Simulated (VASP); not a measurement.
A run of VASP 6.6.1 is set up as follows.

Contents of POSCAR:

```
Fe
1.0
    2.4239379447      0.0000000000      0.0000000000
   -1.2119689724      2.0991918373      0.0000000000
    0.0000000000      0.0000000000      7.7996237898
Fe
4
Direct
    0.0000000000      0.0000000000      1.0000000000
    0.0000000000      0.0000000000      0.5000000000
    0.3333333333      0.6666666667      0.2500000000
    0.6666666667      0.3333333333      0.7500000000
```

Contents of INCAR.step1:

```
PREC = Accurate ; ENCUT = 520
ISMEAR = -1 ; SIGMA = 0.1
LREAL = False ; LASPH = True
NELM = 60 ; NBANDS = 24
GGA = PE ; ALGO = Normal
EDIFF = 1E-4 ; LWAVE = True
LCHARG = False
```

The input INCAR.step2:

```
PREC = Accurate ; ENCUT = 520
EDIFF = 1E-6 ; ISMEAR = -1
SIGMA = 0.1 ; LREAL = False
LASPH = True ; NELM = 60
ALGO = Normal ; ISIF = 2
LWAVE = False ; LCHARG = False
METAGGA = R2SCAN ; LMIXTAU = True
NBANDS = 24 ; ISTART = 1
```

Contents of KPOINTS:

```
regular mesh
0
Gamma
  14 14 4
```

Potentials or basis: VASP PAW PBE potentials, release 64 (Fe).

Command:

```console
$ cat potpaw_PBE.64/Fe/POTCAR > POTCAR
$ cp INCAR.step1 INCAR
$ mpirun -np 1 vasp_std > vasp.out
$ cp INCAR.step2 INCAR
$ mpirun -np 1 vasp_std > vasp.out
```

Q: What does it give for the band gap on the k mesh?

A: Zero (bands 16 and 17 overlap by 1.79 eV).

Q: Predict the pressure.

A: 0.5 GPa.

Caveat: the PAW data sets were made with another functional, which shifts forces and pressure a little; the run has no spin polarisation. Spin polarisation is off, so any magnetic state and its effect on volume and gap are missing.

Timing: the r2SCAN single point behind this (4 atoms in its input) took 2.1 min (wall time) on one MPI rank of Intel Xeon 6975P-C (Granite Rapids). The host was shared with other jobs.
